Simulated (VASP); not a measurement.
Input of a VASP 6.6.1 run:

INCAR

```
ALGO = Normal
DIPOL = 0.5 0.5 0.390
EDIFF = 1E-6
ENCUT = 520
GGA = PE
IDIPOL = 3
ISIF = 2
ISMEAR = 0
IVDW = 12
LASPH = T
LCHARG = F
LDIPOL = T
LREAL = F
LWAVE = F
NBANDS = 35
NELM = 100
PREC = Accurate
SIGMA = 0.05
```

The input KPOINTS:

```
k-points
0
Gamma
  9 9 1
```

POSCAR

```
WSe2
1.0
    3.2854926209      0.0000000000      0.0000000000
   -1.6427463104      2.8453200736      0.0000000000
    0.0000000000      0.0000000000     24.2386466044
Se W
4 2
Direct
    0.3333333333      0.6666666667      0.1856539300
    0.3333333333      0.6666666667      0.3246601772
    0.3333333333      0.6666666667      0.4550304925
    0.3333333333      0.6666666667      0.5940367397
    0.6666666667      0.3333333333      0.2551570536
    0.6666666667      0.3333333333      0.5245336161
```

Potentials or basis: VASP PAW PBE potentials, release 64 (Se, W_sv).

Launch:

```sh
$ cat potpaw_PBE.64/Se/POTCAR potpaw_PBE.64/W_sv/POTCAR > POTCAR
$ mpirun -np 1 vasp_std > vasp.out
```

**Question.** Estimate the largest force.

**Answer.** 0.421 eV/Å.

**Question.** What does it give for the band gap on the k mesh?

**Answer.** 1.28 eV (least direct gap 1.62 eV).

Forces on the atoms (eV/Å):
```
Se   0.000  0.000 -0.047
Se   0.000  0.000 -0.421
Se   0.000  0.000  0.421
Se   0.000  0.000  0.047
W    0.000  0.000 -0.058
W    0.000  0.000  0.058
```

Caveat: spin-orbit coupling is left out, which moves the levels of the heavy elements.

The PBE+D3(BJ) single point behind this (6 atoms in its input) needed 75 s on one MPI rank of Intel Xeon 6975P-C (Granite Rapids). The host was shared with other jobs, which can slow a run.
